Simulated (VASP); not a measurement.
# BN in VASP: single point with PBE

Aim: the single point of BN with PBE.

Program: VASP 6.6.1. These are calculated values, not measurements. Logs are shortened: lines on timing, memory, paths and dates and some standing lists are left out, and cuts for length are marked.

## 1. The cell of the first run

The cell holds a slab with vacuum, 20 atoms: a = 2.554 Å, b = 4.223 Å, c = 23.585 Å, α = 90.00°, β = 90.00°, γ = 90.00°.

## 2. Single point, PBE

INCAR

```
  ALGO = Normal
  DIPOL = 0.5 0.5 0.500
  EDIFF = 1E-6
  ENCUT = 520
  GGA = PE
  GGA_COMPAT = F
  IDIPOL = 3
  ISIF = 2
  ISMEAR = 0
  LASPH = T
  LCHARG = T
  LDIPOL = T
  LELF = T
  LREAL = F
  LVACPOTAV = T
  LVHAR = T
  LWAVE = F
  NBANDS = 56
  NELM = 120
  NELMDL = -8
  PREC = Accurate
  SIGMA = 0.03
```

KPOINTS

```
k-points
0
Gamma
  10 6 1
```

POSCAR

```
BN
1.0
    2.5541937079      0.0000000000      0.0000000000
    0.0000000000      4.2234699107      0.0000000000
    0.0000000000      0.0000000000     23.5853660800
B N
10 10
Direct
    0.5000000000      0.0000000000      0.2967942060
    1.0000000000      0.5000000000      0.3280592596
    1.0000000000      0.0000000000      0.3905808396
    0.5000000000      0.5000000000      0.4218458932
    0.5000000000      0.0000000000      0.4843674732
    1.0000000000      0.5000000000      0.5156325268
    1.0000000000      0.0000000000      0.5781541068
    0.5000000000      0.5000000000      0.6094191604
    0.5000000000      0.0000000000      0.6719450040
    1.0000000000      0.5000000000      0.7032057940
    0.5000000000      0.6230000000      0.2967942060
    1.0000000000      0.1230000000      0.3280592596
    1.0000000000      0.6230000000      0.3905808396
    0.5000000000      0.1230000000      0.4218458932
    0.5000000000      0.6230000000      0.4843674732
    1.0000000000      0.1230000000      0.5156325268
    1.0000000000      0.6230000000      0.5781541068
    0.5000000000      0.1230000000      0.6094191604
    0.5000000000      0.6230000000      0.6719450040
    1.0000000000      0.1230000000      0.7032057940
```

Potentials or basis: VASP PAW PBE potentials, release 64 (B, N).

Started as:

```console
cat potpaw_PBE.64/B/POTCAR potpaw_PBE.64/N/POTCAR > POTCAR
mpirun -np 1 vasp_std > vasp.out
```

OUTCAR:

```text
EDIFF = 1E-6
   ENCUT = 520
   GGA = PE
   ISIF = 2
   ISMEAR = 0
   LASPH = T
   LREAL = F
   NELM = 120
   NELMDL = -8
   PREC = Accurate

 ion  position               nearest neighbor table
   1  0.500  0.000  0.297-  12 1.56  12 1.56  11 1.59
   2  0.000  0.500  0.328-  13 1.56  11 1.56  11 1.56  12 1.59
   3  0.000  0.000  0.391-  12 1.56  14 1.56  14 1.56  13 1.59
   4  0.500  0.500  0.422-  15 1.56  13 1.56  13 1.56  14 1.59
   5  0.500  0.000  0.484-  14 1.56  16 1.56  16 1.56  15 1.59
   6  0.000  0.500  0.516-  17 1.56  15 1.56  15 1.56  16 1.59
   7  0.000  0.000  0.578-  16 1.56  18 1.56  18 1.56  17 1.59
   8  0.500  0.500  0.609-  19 1.56  17 1.56  17 1.56  18 1.59
   9  0.500  0.000  0.672-  20 1.56  20 1.56  18 1.56  19 1.59
  10  0.000  0.500  0.703-  19 1.56  19 1.56  20 1.59
  11  0.500  0.623  0.297-   2 1.56   2 1.56   1 1.59
  12  0.000  0.123  0.328-   3 1.56   1 1.56   1 1.56   2 1.59
  13  0.000  0.623  0.391-   2 1.56   4 1.56   4 1.56   3 1.59
  14  0.500  0.123  0.422-   5 1.56   3 1.56   3 1.56   4 1.59
  15  0.500  0.623  0.484-   4 1.56   6 1.56   6 1.56   5 1.59
  16  0.000  0.123  0.516-   7 1.56   5 1.56   5 1.56   6 1.59
  17  0.000  0.623  0.578-   6 1.56   8 1.56   8 1.56   7 1.59
  18  0.500  0.123  0.609-   9 1.56   7 1.56   7 1.56   8 1.59
  19  0.500  0.623  0.672-  10 1.56  10 1.56   8 1.56   9 1.59
  20  0.000  0.123  0.703-   9 1.56   9 1.56  10 1.59

  LATTYP: Found a simple orthorhombic cell.
 ALAT       =     2.5541937079
 B/A-ratio  =     1.6535433071
 C/A-ratio  =     9.2339770500

  Lattice vectors:

 A1 = (   2.5541937079,   0.0000000000,   0.0000000000)
 A2 = (   0.0000000000,   4.2234699107,   0.0000000000)
 A3 = (   0.0000000000,   0.0000000000,  23.5853660800)

Analysis of symmetry for initial positions (statically):
=====================================================================
 Subroutine PRICEL returns:
 Original cell was already a primitive cell.

 Routine SETGRP: Setting up the symmetry group for a
 simple orthorhombic supercell.

 Subroutine GETGRP returns: Found  4 space group operations
 (whereof  2 operations were pure point group operations)
 out of a pool of  8 trial point group operations.

The static configuration has the point symmetry C_1h.
 The point group associated with its full space group is C_2v.

Analysis of symmetry for dynamics (positions and initial velocities):
=====================================================================
 Subroutine PRICEL returns:
 Original cell was already a primitive cell.

 Routine SETGRP: Setting up the symmetry group for a
 simple orthorhombic supercell.

 Subroutine GETGRP returns: Found  4 space group operations
 (whereof  2 operations were pure point group operations)
 out of a pool of  8 trial point group operations.

The dynamic configuration has the point symmetry C_1h.
 The point group associated with its full space group is C_2v.

 Subroutine INISYM returns: Found  4 space group operations
 (whereof  2 operations are pure point group operations),
 and found     1 'primitive' translations

----------------------------------------------------------------------------------------

                                     Primitive cell

  volume of cell :     254.4286

  direct lattice vectors                    reciprocal lattice vectors
     2.554193708  0.000000000  0.000000000     0.391512984  0.000000000  0.000000000
     0.000000000  4.223469911  0.000000000     0.000000000  0.236772138  0.000000000
     0.000000000  0.000000000 23.585366080     0.000000000  0.000000000  0.042399172

  length of vectors
     2.554193708  4.223469911 23.585366080     0.391512984  0.236772138  0.042399172

  position of ions in fractional coordinates (direct lattice)
     0.500000000  0.000000000  0.296794206
     0.000000000  0.500000000  0.328059260
     0.000000000  0.000000000  0.390580840
     0.500000000  0.500000000  0.421845893
     0.500000000  0.000000000  0.484367473
     0.000000000  0.500000000  0.515632527
[... 12 lines left out ...]
     0.500000000  0.623000000  0.671945004
     0.000000000  0.123000000  0.703205794

  ion indices of the primitive-cell ions
   primitive index   ion index
                 1           1
                 2           2
                 3           3
                 4           4
                 5           5
                 6           6
[... 12 lines left out ...]
                19          19
                20          20

----------------------------------------------------------------------------------------

 KPOINTS: k-points

Automatic generation of k-mesh.
 Grid dimensions read from file:
 generate k-points for:   10    6    1

 Generating k-lattice:

  Cartesian coordinates                     Fractional coordinates (reciprocal lattice)
     0.039151298  0.000000000  0.000000000     0.100000000  0.000000000  0.000000000
     0.000000000  0.039462023  0.000000000     0.000000000  0.166666667  0.000000000
     0.000000000  0.000000000  0.042399172     0.000000000  0.000000000  1.000000000

  Length of vectors
     0.039151298  0.039462023  0.042399172

  Shift w.r.t. Gamma in fractional coordinates (k-lattice)
     0.000000000  0.000000000  0.000000000

 Subroutine IBZKPT returns following result:
 ===========================================

 Found     24 irreducible k-points:

 Following reciprocal coordinates:
            Coordinates               Weight
  0.000000  0.000000  0.000000      1.000000
  0.100000  0.000000  0.000000      2.000000
  0.200000  0.000000  0.000000      2.000000
  0.300000  0.000000  0.000000      2.000000
  0.400000  0.000000  0.000000      2.000000
  0.500000  0.000000  0.000000      1.000000
[... 16 lines left out ...]
  0.400000  0.500000  0.000000      2.000000
  0.500000  0.500000  0.000000      1.000000
   k-points           NKPTS =     24   k-points in BZ     NKDIM =     24   number of bands    NBANDS=     56
   number of dos      NEDOS =    301   number of ions     NIONS =     20
   total plane-waves  NPLWV = 115200
   dimension x,y,z NGX =    20 NGY =   32 NGZ =  180
   dimension x,y,z NGXF=    40 NGYF=   64 NGZF=  360
   ions per type =              10  10
   NGX,Y,Z   is equivalent  to a cutoff of  13.02, 12.60, 12.69 a.u.
   NGXF,Y,Z  is equivalent  to a cutoff of  26.03, 25.19, 25.38 a.u.
 SYSTEM =  unknown system
   PREC   = accura    normal or accurate (medium, high low for compatibility)
   ISTART =      0    job   : 0-new  1-cont  2-samecut
   ICHARG =      2    charge: 1-file 2-atom 10-const
   ISPIN  =      1    spin polarized calculation?
   LNONCOLLINEAR =      F non collinear calculations
   LSORBIT =      F    spin-orbit coupling
   LASPH  =      T    aspherical Exc in radial PAW
   ENCUT  =  520.0 eV  38.22 Ry    6.18 a.u.   4.75  7.85 43.85*2*pi/ulx,y,z
   NELM   =    120;   NELMIN=  2; NELMDL= -8     # of ELM steps
   EDIFF  = 0.1E-05   stopping-criterion for ELM
   LREAL  =      F    real-space projection
   EDIFFG = 0.1E-04   stopping-criterion for IOM
   NSW    =      0    number of steps for IOM
   IBRION =     -1    ionic relax: 0-MD 1-quasi-New 2-CG
   NFREE  =      0    steps in history (QN), initial steepest desc. (CG)
   ISIF   =      2    stress and relaxation
   ISYM   =      2    0-nonsym 1-usesym 2-fastsym
   POTIM  = 0.5000    time-step for ionic-motion
   TEBEG  =    0.0;   TEEND  =   0.0 temperature during run
   PSTRESS=    0.0 pullay stress
   NELECT =      80.0000    total number of electrons
   NUPDOWN=      -1.0000    fix difference up-down
   EMIN   =  10.00;   EMAX   =-10.00  energy-range for DOS
   EFERMI =   0.00;   METHOD = LEGACY
   ISMEAR =     0;   SIGMA  =   0.03  broadening in eV -4-tet -1-fermi 0-gaus
   EFERMI_NEDOS =   21; number of points for ismear=-14 and -15
   IALGO  =     38    algorithm
   IMIX   =      4    mixing-type and parameters
     AMIX     =   0.40;   BMIX     =  1.00
     AMIX_MAG =   1.60;   BMIX_MAG =  1.00
  volume/ion in A,a.u.               =      12.72        85.85
  Fermi-wavevector in a.u.,A,eV,Ry     =   1.113225  2.103690 16.861285  1.239269
  Thomas-Fermi vector in A             =   2.249807
   LORBIT       =      0    0 simple, 1 ext, 2 COOP (PROOUT), +10 PAW based schemes
   GGA     = PE    functional components
   LHFCALC =     F    Hartree Fock is set to
   AEXX    =    0.0000 exact exchange contribution
   IVDW    =     0    specifies the selected vdW correction
   LEPSILON=     F    determine dielectric tensor
   LRPA    =     F    only Hartree local field effects (RPA)
 non-spin polarized calculation
 Gauss-broadening in eV      SIGMA  =   0.03
  energy-cutoff  :      520.00
  volume of cell :      254.43
 maximum number of plane-waves:      6886
 NGX is ok and might be reduce to    20
   NGX =  9   NGY = 15   NGZ = 87

 number of electron      79.9999999 magnetization

 dipolmoment           0.000000      0.000000     -0.000778 electrons x Angstroem

 Free energy of the ion-electron system (eV)
  ---------------------------------------------------
  ext. energy  EPLUGINS =         0.00000000
  ---------------------------------------------------
  free energy    TOTEN  =      -168.84240290 eV

  energy without entropy =     -168.84240290  energy(sigma->0) =     -168.84240290

 E-fermi :   0.6056     XC(G=0):  -6.7801

 val. band max:        0.4009987263   @ k =   0.0000   0.0000   0.0000
 cond. band min:       2.3184892874   @ k =   0.0000   0.5000   0.0000
 fundamental gap:      1.9174905611
 Fermi energy:         0.6056106306

 k-point     1 :       0.0000    0.0000    0.0000
  band No.  band energies     occupation
      1     -19.9500      2.00000
      2     -19.3192      2.00000
      3     -18.3913      2.00000
      4     -17.2548      2.00000
      5     -16.2899      2.00000
      6     -15.8680      2.00000
[... 44 lines left out ...]
     51       8.7869      0.00000
     52       8.8680      0.00000

 k-point     2 :       0.1000    0.0000    0.0000
  band No.  band energies     occupation
      1     -19.7895      2.00000
      2     -19.1627      2.00000
      3     -18.2421      2.00000
      4     -17.1167      2.00000
      5     -16.1610      2.00000
      6     -15.7485      2.00000
[... 44 lines left out ...]
     51       8.6848      0.00000
     52       8.9309      0.00000

 k-point     3 :       0.2000    0.0000    0.0000
  band No.  band energies     occupation
      1     -19.3144      2.00000
      2     -18.7014      2.00000
      3     -17.8060      2.00000
      4     -16.7198      2.00000
      5     -15.7912      2.00000
      6     -15.4113      2.00000
[... 44 lines left out ...]
     51       9.3703      0.00000
     52       9.4435      0.00000
[... 1046 lines left out ...]
 k-point    23 :       0.4000    0.5000    0.0000
  band No.  band energies     occupation
      1     -16.3780      2.00000
      2     -16.3769      2.00000
      3     -15.9564      2.00000
      4     -15.9543      2.00000
      5     -15.4592      2.00000
      6     -15.4573      2.00000
[... 44 lines left out ...]
     51       9.0791      0.00000
     52       9.0827      0.00000

 k-point    24 :       0.5000    0.5000    0.0000
  band No.  band energies     occupation
      1     -15.5855      2.00000
      2     -15.5800      2.00000
      3     -15.5472      2.00000
      4     -15.5471      2.00000
      5     -15.4494      2.00000
      6     -15.4487      2.00000
[... 44 lines left out ...]
     51       8.9111      0.00000
     52       8.9122      0.00000
 [bands above 52 left out]

------------------------ aborting loop because EDIFF is reached ----------------------------------------

  FORCE on cell =-STRESS in cart. coord.  units (eV):
  Direction    XX          YY          ZZ          XY          YZ          ZX
  --------------------------------------------------------------------------------------
  -------------------------------------------------------------------------------------
  Total       -1.1439290    -11.9704592     -4.8399546      0.0000000      0.0000000      0.0000000
  in kB       -7.2035038    -75.3798965    -30.4779684      0.0000000      0.0000000      0.0000000
  external PRESSURE =     -37.6871229 kB  Pullay stress =       0.0000000 kB

 VOLUME and BASIS-vectors are now :
 -----------------------------------------------------------------------------
  energy-cutoff  :      520.00
  volume of cell :      254.43
      direct lattice vectors                 reciprocal lattice vectors
     2.554193708  0.000000000  0.000000000     0.391512984  0.000000000  0.000000000
     0.000000000  4.223469911  0.000000000     0.000000000  0.236772138  0.000000000
     0.000000000  0.000000000 23.585366080     0.000000000  0.000000000  0.042399172

 POSITION                                       TOTAL-FORCE (eV/Angst)
 -----------------------------------------------------------------------------------
      1.27710      0.00000      7.00000         0.000000     -4.516514      4.048877
      0.00000      2.11173      7.73740         0.000000      1.058943     -2.617153
      0.00000      0.00000      9.21199         0.000000     -1.108922      0.452269
      1.27710      2.11173      9.94939         0.000000     -0.031214     -0.131210
      1.27710      0.00000     11.42398         0.000000     -0.299259      0.092731
      0.00000      2.11173     12.16138         0.000000     -0.299259     -0.092731
[... 12 lines left out ...]
      1.27710      2.63122     15.84807         0.000000      1.061652      3.080602
      0.00000      0.51949     16.58537         0.000000      2.927228     -0.808934
 -----------------------------------------------------------------------------------
    total drift:                                0.000000     -0.001870     -0.162045

  FREE ENERGIE OF THE ION-ELECTRON SYSTEM (eV)
  ---------------------------------------------------
  free  energy   TOTEN  =      -168.8424028974 eV

  energy  without entropy=     -168.8424028974  energy(sigma->0) =     -168.84240290

 vacuum level on the upper side and lower side of the slab         6.349         6.362
```

Wall time 17 min (1 thread of Oxide Virtual Turin-like, shared host); peak memory 0.43 GiB.

What came out:

```yaml
Free_energy: -168.8424 eV
Largest_force: 6.066 eV/Å
Band_gap_on_the_k_mesh: 1.92 eV (least direct gap 2.37 eV)
```

Forces in eV/Å, atoms in the order of the input:
```
B    0.000 -4.517  4.049
B    0.000  1.059 -2.617
B    0.000 -1.109  0.452
B    0.000 -0.031 -0.131
B    0.000 -0.299  0.093
B    0.000 -0.299 -0.093
B    0.000 -0.031  0.131
B    0.000 -1.109 -0.452
B    0.000  1.059  2.617
B    0.000 -4.517 -4.049
N    0.000  2.927  0.809
N    0.000  1.062 -3.081
N    0.000  0.332  0.717
N    0.000  0.329 -0.396
N    0.000  0.247  0.172
N    0.000  0.247 -0.172
N    0.000  0.329  0.396
N    0.000  0.332 -0.717
N    0.000  1.062  3.081
N    0.000  2.927 -0.809
```

Levels at points of the mesh, in eV from the valence-band top:
```csv
k point,band 36,band 37,band 38,band 39,band 40,band 41,band 42,band 43,band 44,band 45
"(0.00, 0.00, 0.00)",-0.92,-0.27,-0.15,-0.12,0.00,2.82,2.91,5.64,5.91,6.54
"(0.50, 0.00, 0.00)",-3.68,-2.77,-2.76,-1.10,-1.09,3.02,3.03,6.61,6.61,6.96
"(0.00, 0.50, 0.00)",-1.94,-0.93,-0.92,-0.52,-0.52,1.92,1.93,6.57,6.57,7.23
"(0.50, 0.50, 0.00)",-3.28,-3.14,-3.13,-0.26,-0.25,2.22,2.23,6.66,6.66,7.01
```
